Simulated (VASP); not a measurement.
# MgS in VASP: a series of runs

The runs below take MgS through relaxation of the atoms, relaxation of cell and atoms, with PBEsol.

Everything below comes from runs of VASP 6.6.1. Logs are shortened: lines on timing, memory, paths and dates and some standing lists are left out, and cuts for length are marked.

### 1 The cell of the first run

The structure is trigonal, space group R-3m (No. 166). Conventional cell: a = 3.673 Å, b = 3.673 Å, c = 8.930 Å, α = 90.00°, β = 90.00°, γ = 120.00°. Mg (site symmetry -3m) has 6 S at 2.59 Å within 3.4 Å. S (site symmetry -3m) has 6 Mg at 2.59 Å within 3.4 Å.

### 2 Relaxation of the atoms, PBEsol (equal xy, yz and zx engineering shears of -0.5 %)

INCAR

```
PREC = Accurate
ENCUT = 520
EDIFF = 1E-6
ISMEAR = 0
SIGMA = 0.01
LREAL = False
LASPH = True
NELM = 100
ALGO = Normal
ISIF = 2
LWAVE = False
LCHARG = False
GGA = PS
IBRION = 2
NSW = 50
EDIFFG = -0.002
```

KPOINTS

```
Automatic mesh
0
Gamma
  8 8 8
```

POSCAR

```
MgS
1.0
   -0.0129548051      2.5844836157      2.5844836157
    2.5844836157     -0.0129548051      2.5844836157
    2.5844836157      2.5844836157     -0.0129548051
Mg S
1 1
Direct
    0.0000000000      0.0000000000      0.0000000000
    0.5000000000      0.5000000000      0.5000000000
```

Potentials or basis: VASP PAW PBE potentials, release 64 (Mg, S).

Launch:

```console
$ cat potpaw_PBE.64/Mg/POTCAR potpaw_PBE.64/S/POTCAR > POTCAR
$ mpirun -np 1 vasp_std > vasp.out
```

OUTCAR:

```text
PREC = Accurate
   ENCUT = 520
   EDIFF = 1E-6
   ISMEAR = 0
   LREAL = False
   LASPH = True
   NELM = 100
   ISIF = 2
   GGA = PS
   IBRION = 2
   NSW = 50
   EDIFFG = -0.002

 ion  position               nearest neighbor table
   1  0.000  0.000  0.000-   2 2.59   2 2.59   2 2.59   2 2.59   2 2.59   2 2.59
   2  0.500  0.500  0.500-   1 2.59   1 2.59   1 2.59   1 2.59   1 2.59   1 2.59

  LATTYP: Found a trigonal (rhomboedric) cell.
 ALAT       =     3.6550347395
 COS(alpha) =     0.4949812503

  Lattice vectors:

 A1 = (  -0.0129548051,   2.5844836157,   2.5844836157)
 A2 = (   2.5844836157,  -0.0129548051,   2.5844836157)
 A3 = (   2.5844836157,   2.5844836157,  -0.0129548051)

Analysis of symmetry for initial positions (statically):
=====================================================================
 Subroutine PRICEL returns:
 Original cell was already a primitive cell.

 Routine SETGRP: Setting up the symmetry group for a
 trigonal (rhombohedral) supercell.

 Subroutine GETGRP returns: Found 12 space group operations
 (whereof 12 operations were pure point group operations)
 out of a pool of 12 trial point group operations.

The static configuration has the point symmetry D_3d.

Analysis of symmetry for dynamics (positions and initial velocities):
=====================================================================
 Subroutine PRICEL returns:
 Original cell was already a primitive cell.

 Routine SETGRP: Setting up the symmetry group for a
 trigonal (rhombohedral) supercell.

 Subroutine GETGRP returns: Found 12 space group operations
 (whereof 12 operations were pure point group operations)
 out of a pool of 12 trial point group operations.

The dynamic configuration has the point symmetry D_3d.

 Subroutine INISYM returns: Found 12 space group operations
 (whereof 12 operations are pure point group operations),
 and found     1 'primitive' translations

----------------------------------------------------------------------------------------

                                     Primitive cell

  volume of cell :      34.7860

  direct lattice vectors                    reciprocal lattice vectors
    -0.012954805  2.584483616  2.584483616    -0.192013683  0.192981007  0.192981007
     2.584483616 -0.012954805  2.584483616     0.192981007 -0.192013683  0.192981007
     2.584483616  2.584483616 -0.012954805     0.192981007  0.192981007 -0.192013683

  length of vectors
     3.655034739  3.655034739  3.655034739     0.333695359  0.333695359  0.333695359

  position of ions in fractional coordinates (direct lattice)
     0.000000000  0.000000000  0.000000000
     0.500000000  0.500000000  0.500000000

  ion indices of the primitive-cell ions
   primitive index   ion index
                 1           1
                 2           2

----------------------------------------------------------------------------------------

 KPOINTS: Automatic mesh

Automatic generation of k-mesh.
 Grid dimensions read from file:
 generate k-points for:    8    8    8

 Generating k-lattice:

  Cartesian coordinates                     Fractional coordinates (reciprocal lattice)
    -0.024001710  0.024122626  0.024122626     0.125000000  0.000000000  0.000000000
     0.024122626 -0.024001710  0.024122626     0.000000000  0.125000000  0.000000000
     0.024122626  0.024122626 -0.024001710     0.000000000  0.000000000  0.125000000

  Length of vectors
     0.041711920  0.041711920  0.041711920

  Shift w.r.t. Gamma in fractional coordinates (k-lattice)
     0.000000000  0.000000000  0.000000000

 Subroutine IBZKPT returns following result:
 ===========================================

 Found     65 irreducible k-points:

 Following reciprocal coordinates:
            Coordinates               Weight
  0.000000  0.000000  0.000000      1.000000
  0.125000  0.000000  0.000000      6.000000
  0.250000  0.000000  0.000000      6.000000
  0.375000  0.000000  0.000000      6.000000
  0.500000  0.000000  0.000000      3.000000
  0.125000  0.125000  0.000000      6.000000
[... 16 lines left out ...]
  0.250000  0.125000  0.125000      6.000000
  0.375000  0.125000  0.125000      6.000000
 [... further k-points ...]
   k-points           NKPTS =     65   k-points in BZ     NKDIM =     65   number of bands    NBANDS=      8
   number of dos      NEDOS =    301   number of ions     NIONS =      2
   total plane-waves  NPLWV =  21952
   dimension x,y,z NGX =    28 NGY =   28 NGZ =   28
   dimension x,y,z NGXF=    56 NGYF=   56 NGZF=   56
   ions per type =               1   1
   NGX,Y,Z   is equivalent  to a cutoff of  12.74, 12.74, 12.74 a.u.
   NGXF,Y,Z  is equivalent  to a cutoff of  25.47, 25.47, 25.47 a.u.
 SYSTEM =  unknown system
   PREC   = accura    normal or accurate (medium, high low for compatibility)
   ISTART =      0    job   : 0-new  1-cont  2-samecut
   ICHARG =      2    charge: 1-file 2-atom 10-const
   ISPIN  =      1    spin polarized calculation?
   LNONCOLLINEAR =      F non collinear calculations
   LSORBIT =      F    spin-orbit coupling
   LASPH  =      T    aspherical Exc in radial PAW
   ENCUT  =  520.0 eV  38.22 Ry    6.18 a.u.   6.80  6.80  6.80*2*pi/ulx,y,z
   NELM   =    100;   NELMIN=  2; NELMDL= -5     # of ELM steps
   EDIFF  = 0.1E-05   stopping-criterion for ELM
   LREAL  =      F    real-space projection
   EDIFFG = -.2E-02   stopping-criterion for IOM
   NSW    =     50    number of steps for IOM
   IBRION =      2    ionic relax: 0-MD 1-quasi-New 2-CG
   NFREE  =      1    steps in history (QN), initial steepest desc. (CG)
   ISIF   =      2    stress and relaxation
   ISYM   =      2    0-nonsym 1-usesym 2-fastsym
   POTIM  = 0.5000    time-step for ionic-motion
   TEBEG  =    0.0;   TEEND  =   0.0 temperature during run
   PSTRESS=    0.0 pullay stress
   NELECT =       8.0000    total number of electrons
   NUPDOWN=      -1.0000    fix difference up-down
   EMIN   =  10.00;   EMAX   =-10.00  energy-range for DOS
   EFERMI =   0.00;   METHOD = LEGACY
   ISMEAR =     0;   SIGMA  =   0.01  broadening in eV -4-tet -1-fermi 0-gaus
   EFERMI_NEDOS =   21; number of points for ismear=-14 and -15
   IALGO  =     38    algorithm
   IMIX   =      4    mixing-type and parameters
     AMIX     =   0.40;   BMIX     =  1.00
     AMIX_MAG =   1.60;   BMIX_MAG =  1.00
  volume/ion in A,a.u.               =      17.39       117.37
  Fermi-wavevector in a.u.,A,eV,Ry     =   1.003006  1.895406 13.687735  1.006020
  Thomas-Fermi vector in A             =   2.135529
   LORBIT       =      0    0 simple, 1 ext, 2 COOP (PROOUT), +10 PAW based schemes
   GGA     = PS    functional components
   LHFCALC =     F    Hartree Fock is set to
   AEXX    =    0.0000 exact exchange contribution
   IVDW    =     0    specifies the selected vdW correction
   LEPSILON=     F    determine dielectric tensor
   LRPA    =     F    only Hartree local field effects (RPA)
 conjugate gradient relaxation of ions
 non-spin polarized calculation
 Gauss-broadening in eV      SIGMA  =   0.01
  energy-cutoff  :      520.00
  volume of cell :       34.79
 maximum number of plane-waves:       947
   NGX = 13   NGY = 13   NGZ = 13

 number of electron       7.9999999 magnetization

 Free energy of the ion-electron system (eV)
  ---------------------------------------------------
  ext. energy  EPLUGINS =         0.00000000
  ---------------------------------------------------
  free energy    TOTEN  =        -9.07460482 eV

  energy without entropy =       -9.07460482  energy(sigma->0) =       -9.07460482

 E-fermi :   3.9423     XC(G=0):  -9.8879

 val. band max:        3.8325005849   @ k =   0.0000   0.0000   0.0000
 cond. band min:       6.5153445826   @ k =   0.5000   0.5000   0.0000
 fundamental gap:      2.6828439977
 Fermi energy:         3.9423013528

 k-point     1 :       0.0000    0.0000    0.0000
  band No.  band energies     occupation
      1      -8.9681      2.00000
      2       3.7638      2.00000
      3       3.7638      2.00000
      4       3.8325      2.00000
      5       7.4757      0.00000
      6      11.5901      0.00000
      7      11.5901      0.00000
      8      11.7206      0.00000

 k-point     2 :       0.1250    0.0000    0.0000
  band No.  band energies     occupation
      1      -8.8130      2.00000
      2       2.6940      2.00000
      3       3.6609      2.00000
      4       3.7183      2.00000
      5       8.2849      0.00000
      6      11.2931      0.00000
      7      11.8516      0.00000
      8      11.9580      0.00000

 k-point     3 :       0.2500    0.0000    0.0000
  band No.  band energies     occupation
      1      -8.3923      2.00000
      2       0.8935      2.00000
      3       3.4370      2.00000
      4       3.4860      2.00000
      5       8.6731      0.00000
      6      11.5237      0.00000
      7      11.5856      0.00000
      8      12.0499      0.00000

 k-point     4 :       0.3750    0.0000    0.0000
  band No.  band energies     occupation
      1      -7.8755      2.00000
      2      -0.5865      2.00000
      3       3.2406      2.00000
      4       3.2821      2.00000
      5       8.3677      0.00000
      6      10.8618      0.00000
      7      10.9260      0.00000
      8      13.6177      0.00000

 k-point     5 :       0.5000    0.0000    0.0000
  band No.  band energies     occupation
      1      -7.6169      2.00000
      2      -1.1823      2.00000
      3       3.1657      2.00000
      4       3.2044      2.00000
      5       8.2224      0.00000
      6      10.6142      0.00000
      7      10.6813      0.00000
      8      13.9920      0.00000
[... 177 lines left out ...]
 k-point    22 :       0.1250    0.1250    0.1250
  band No.  band energies     occupation
      1      -8.8103      2.00000
      2       2.7528      2.00000
      3       3.6557      2.00000
      4       3.6557      2.00000
      5       8.2679      0.00000
      6      11.3783      0.00000
      7      11.8528      0.00000
      8      11.8528      0.00000

 k-point    23 :       0.2500    0.1250    0.1250
  band No.  band energies     occupation
      1      -8.5647      2.00000
      2       1.8030      2.00000
      3       3.0524      2.00000
      4       3.6541      2.00000
      5       9.1245      0.00000
      6      10.8869      0.00000
      7      11.8788      0.00000
      8      12.1969      0.00000

 k-point    24 :       0.3750    0.1250    0.1250
  band No.  band energies     occupation
      1      -8.1042      2.00000
      2       0.3710      2.00000
      3       2.5684      2.00000
      4       3.4260      2.00000
      5       9.3769      0.00000
      6      10.9172      0.00000
      7      11.3748      0.00000
      8      11.8382      0.00000

 [... further k-points ...]

------------------------ aborting loop because EDIFF is reached ----------------------------------------

  FORCE on cell =-STRESS in cart. coord.  units (eV):
  Direction    XX          YY          ZZ          XY          YZ          ZX
  --------------------------------------------------------------------------------------
  -------------------------------------------------------------------------------------
  Total       -0.0420171     -0.0420171     -0.0420171      0.0583917      0.0583917      0.0583917
  in kB       -1.9352284     -1.9352284     -1.9352284      2.6894133      2.6894133      2.6894133
  external PRESSURE =      -1.9352284 kB  Pullay stress =       0.0000000 kB

 VOLUME and BASIS-vectors are now :
 -----------------------------------------------------------------------------
  energy-cutoff  :      520.00
  volume of cell :       34.79
      direct lattice vectors                 reciprocal lattice vectors
    -0.012954805  2.584483616  2.584483616    -0.192013683  0.192981007  0.192981007
     2.584483616 -0.012954805  2.584483616     0.192981007 -0.192013683  0.192981007
     2.584483616  2.584483616 -0.012954805     0.192981007  0.192981007 -0.192013683

 POSITION                                       TOTAL-FORCE (eV/Angst)
 -----------------------------------------------------------------------------------
      0.00000      0.00000      0.00000         0.000000      0.000000     -0.000000
      2.57801      2.57801      2.57801        -0.000000     -0.000000      0.000000
 -----------------------------------------------------------------------------------
    total drift:                                0.000000      0.000000      0.000000

  FREE ENERGIE OF THE ION-ELECTRON SYSTEM (eV)
  ---------------------------------------------------
  free  energy   TOTEN  =        -9.0746048170 eV

  energy  without entropy=       -9.0746048170  energy(sigma->0) =       -9.07460482

 reached required accuracy - stopping structural energy minimisation
```

It took 21 s on 1 thread of Intel Xeon Platinum 8259CL at 2.50GHz (Skylake/Cascade Lake), shared host; peak memory 0.17 GiB.

Results:

```
Free energy             : -9.0746 eV
Pressure after relaxing : -0.2 GPa
Band gap on the k mesh  : 2.68 eV (least direct gap 3.64 eV)
```

Stress tensor (GPa, compression positive):
```
-0.19  0.27  0.27
 0.27 -0.19  0.27
 0.27  0.27 -0.19
```

Final structure:
```
Mg S
1.0
    -0.01295    2.58448    2.58448
     2.58448   -0.01295    2.58448
     2.58448    2.58448   -0.01295
Mg S
1 1
Direct
  0.00000 0.00000 0.00000
  0.50000 0.50000 0.50000
```

Caveat: the cell differs from its parent crystal (equal xy, yz and zx engineering shears of -0.5 %); the PAW data sets were made with another functional, which shifts forces and pressure a little. A k mesh can miss the band edges.

### 3 Relaxation of the atoms, PBEsol (equal xy, yz and zx engineering shears of +0.5 %)

INCAR

```
PREC     = Accurate       # precision mode
ENCUT    = 520            # plane-wave cutoff, eV
EDIFF    = 1E-7           # SCF threshold, eV
ISMEAR   = 0              # smearing method
SIGMA    = 0.01           # smearing width, eV
LREAL    = F              # projectors in reciprocal space
LASPH    = T              # aspherical terms in the spheres
NELM     = 80             # most SCF steps
ALGO     = Normal         # electronic algorithm
ISIF     = 2              # what is computed and relaxed
LWAVE    = F              # write WAVECAR
LCHARG   = F              # write CHGCAR
GGA      = PS             # functional
IBRION   = 2              # ionic algorithm
NSW      = 50             # ionic steps
EDIFFG   = -0.002         # ionic threshold
```

KPOINTS

```
regular mesh
0
Gamma
  8 8 8
```

POSCAR

```
MgS
1.0
    0.0129548051      2.5974384208      2.5974384208
    2.5974384208      0.0129548051      2.5974384208
    2.5974384208      2.5974384208      0.0129548051
Mg S
1 1
Direct
    0.0000000000      0.0000000000      0.0000000000
    0.5000000000      0.5000000000      0.5000000000
```

Potentials or basis: VASP PAW PBE potentials, release 64 (Mg, S).

Launch:

```console
$ cat potpaw_PBE.64/Mg/POTCAR potpaw_PBE.64/S/POTCAR > POTCAR
$ mpirun -np 1 vasp_std > vasp.out
```

Wall time 23 s (1 thread of Intel Xeon Platinum 8259CL at 2.50GHz (Skylake/Cascade Lake), shared host); peak memory 0.16 GiB.

The run converged. Its results:

```
Free energy             : -9.0746 eV
Pressure after relaxing : -0.2 GPa
Band gap on the k mesh  : 2.71 eV (least direct gap 3.67 eV)
```

Stress tensor (GPa, compression positive):
```
-0.19 -0.27 -0.27
-0.27 -0.19 -0.27
-0.27 -0.27 -0.19
```

Final structure:
```xyz
2
Lattice="0.0130 2.5974 2.5974 2.5974 0.0130 2.5974 2.5974 2.5974 0.0130" Properties=species:S:1:pos:R:3 pbc="T T T"
Mg    0.0000    0.0000    0.0000
S     2.6039    2.6039    2.6039
```

Levels at points of the mesh, in eV from the valence-band top:
```csv
k point,band 2,band 3,band 4,band 5,band 6,band 7
"(0.00, 0.00, 0.00)",-0.07,0.00,0.00,3.67,7.74,7.87
"(0.50, 0.00, 0.00)",-4.98,-0.67,-0.63,4.38,6.77,6.83
"(0.50, 0.50, 0.00)",-4.35,-1.79,-1.73,2.71,4.18,11.97
"(0.50, 0.50, 0.50)",-5.01,-0.60,-0.60,4.45,6.88,6.88
```

Caveat: the cell differs from its parent crystal (equal xy, yz and zx engineering shears of +0.5 %); the PAW data sets were made with another functional, which shifts forces and pressure a little. A k mesh can miss the band edges.

(Part 1 of 2 ends here.)
